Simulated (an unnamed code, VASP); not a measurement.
One calculation of LuH2, two programs

The input POSCAR:

```
LuH2
1.0
    0.0000000000      2.5165000000      2.5165000000
    2.5165000000      0.0000000000      2.5165000000
    2.5165000000      2.5165000000      0.0000000000
Lu H
1 2
Direct
    0.0000000000      0.0000000000      0.0000000000
    0.2500000000      0.2500000000      0.2500000000
    0.7500000000      0.7500000000      0.7500000000
```

The input INCAR.step1:

```
SYSTEM = LuH2
PREC = Accurate
ENCUT = 600
ISMEAR = 0
SIGMA = 0.1
LREAL = .FALSE.
LASPH = .TRUE.
NELM = 100
GGA = PE
ALGO = Normal
EDIFF = 1E-4
LWAVE = .TRUE.
LCHARG = .FALSE.
```

File INCAR.step2:

```
SYSTEM = LuH2
PREC = Accurate
ENCUT = 600
EDIFF = 1E-6
ISMEAR = 0
SIGMA = 0.1
LREAL = .FALSE.
LASPH = .TRUE.
NELM = 100
ALGO = Normal
ISIF = 3
LWAVE = .FALSE.
LCHARG = .FALSE.
METAGGA = R2SCAN
LMIXTAU = .TRUE.
LUSE_VDW = .TRUE.
IVDW_NL = 2
BPARAM = 11.95
CPARAM = 0.0093
IBRION = 2
NSW = 100
EDIFFG = -0.002
ISTART = 1
```

Contents of KPOINTS:

```
regular mesh
0
G
  14 14 14
  0 0 0
```

Input for the unnamed code:

```yaml
crystal:
  lattice:
    - [0.0, 2.5165, 2.5165]
    - [2.5165, 0.0, 2.5165]
    - [2.5165, 2.5165, 0.0]
  atoms:
    - { symbol: Lu, position: [0.0, 0.0, 0.0] }
    - { symbol: H, position: [0.25, 0.25, 0.25] }
    - { symbol: H, position: [0.75, 0.75, 0.75] }
basis:
  ecutwfc: 500
kpoints:
  mp_grid: { grid: [14, 14, 14] }
hamiltonian:
  xc: r2scan
  dispersion: rvv10
scf:
  occupations: { method: gaussian, width: 0.1 }
output:
  forces: true
  stress: true
  eigenvalues: true
  write_density: true
  write_potential: true
  elf: true
  volumetric_format: npy
relax:
  adjacent_minimum: "off"
  f_tol: 0.002
  max_steps: 80
  cell: { stress_tol: 0.02 }
```

Alike in both runs: task relaxation of cell and atoms; functional r2SCAN; dispersion rVV10; k mesh 14 × 14 × 14; occupations gaussian, width 0.1 eV; no spin polarisation.

|  | VASP | unnamed code |
| --- | --- | --- |
| version | VASP 6.6.1 | unnamed code |
| potentials or method | VASP PAW PBE potentials, release 64 (Lu, H) | scalar-relativistic, plane waves, PAW |
| plane-wave cutoff (eV) | 600 | 500 |
| valence electrons in the cell | 27 | 27 |

VASP gave:

* gap on the k mesh at the Fermi level, each at its own relaxed structure (eV): none
* relaxed volume (Å³/atom): 10.36
* relaxed length of the cell vector where the two differ most in proportion (Å): 3.529

**Question.** Which values does the unnamed code return?

**Answer.** gap on the k mesh at the Fermi level, each at its own relaxed structure (eV): none; relaxed volume (Å³/atom): 10.27; relaxed length of the cell vector where the two differ most in proportion (Å): 3.519.

VASP's potentials were made for PBE, not for r2SCAN. A gap of «none» marks a metal or a gap that the smearing closes.

Neither program's run includes spin-orbit coupling.

How long it took:

|  | unnamed code | VASP |
| --- | --- | --- |
| wall time | 28 s | not given |
| run on | 1 thread | 1 core |
| processor | Intel Xeon 6975P-C (Granite Rapids) | Intel Xeon Platinum 8259CL (Skylake/Cascade Lake) |
| launch command | `dft run input.yaml --threads 1 --pin off --max-ram 3072MiB --backend cpu --events-out ev --progress --plain --runs-dir out` | `mpirun -np 1 vasp_std > vasp.out` |

Each time is that of a single run on a host shared with other jobs, which can slow it. The unnamed code's time covers its whole relaxation, of 5 steps. The unnamed code was a development build.
